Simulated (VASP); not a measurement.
Runs of VASP 6.6.1 on Mo. The structure is that of space group Im-3m (No. 229), or close to it. The cells are those of the table. 

| level | cell | k mesh | cutoff (eV) | grid for exact exchange (PRECFOCK) | share of exact exchange | gap on the mesh (eV) | pressure (GPa) |
| --- | --- | --- | --- | --- | --- | --- | --- |
| r2SCAN | a = 2.761 Å, angles 109.5°, 1 atom | 12 × 12 × 12 | 550 | - | - | none | -8.4 |
| PBEsol | a = 2.780 Å, angles 108.9, 108.9, 110.5°, 1 atom | 12 × 12 × 12 | 500 | - | - | none | -17.9 |
| PBEsol | a = 2.817 Å, angles 108.4, 108.4, 111.6°, 1 atom | 12 × 12 × 12 | 500 | - | - | none | (a) |
| B3LYP | a = 2.744 Å, angles 109.5°, 1 atom | 6 × 6 × 6 | 520 | Normal | 0.2 | none | 1.0 |

Alike in all rows: task single point; potentials or basis VASP PAW PBE potentials, release 64 (Mo_sv); no spin polarisation; smearing fermi-dirac 0.05 eV.

Problem. Estimate the missing entries.

Solution. (a) -24.8.

Caveats: some runs use coarse meshes; the PAW data sets were made with another functional, which shifts forces and pressure a little; the cell stands under tension (at least some runs); the stress differs along the axes, from -20 to -14 GPa (at least some runs); the stress differs along the axes, from -29 to -17 GPa (at least some runs).

A k mesh can miss the band edges, and the runs leave out spin-orbit coupling on Mo.

A gap of «none» marks levels without a gap at the run's occupations.

Wall time of the runs: PBEsol single point (2 runs), 9.6 to 9.9 s each on one MPI rank of Intel Xeon 6975P-C (Granite Rapids); r2SCAN single point, 22 s on one MPI rank of Intel Xeon 6975P-C (Granite Rapids); B3LYP single point, 7.5 min on one MPI rank of AMD EPYC 9R45 (Zen 5). Launch command: `mpirun -np 1 vasp_std > vasp.out`. The times give a sense of scale, and aren't a controlled comparison. The hosts were shared with other jobs.
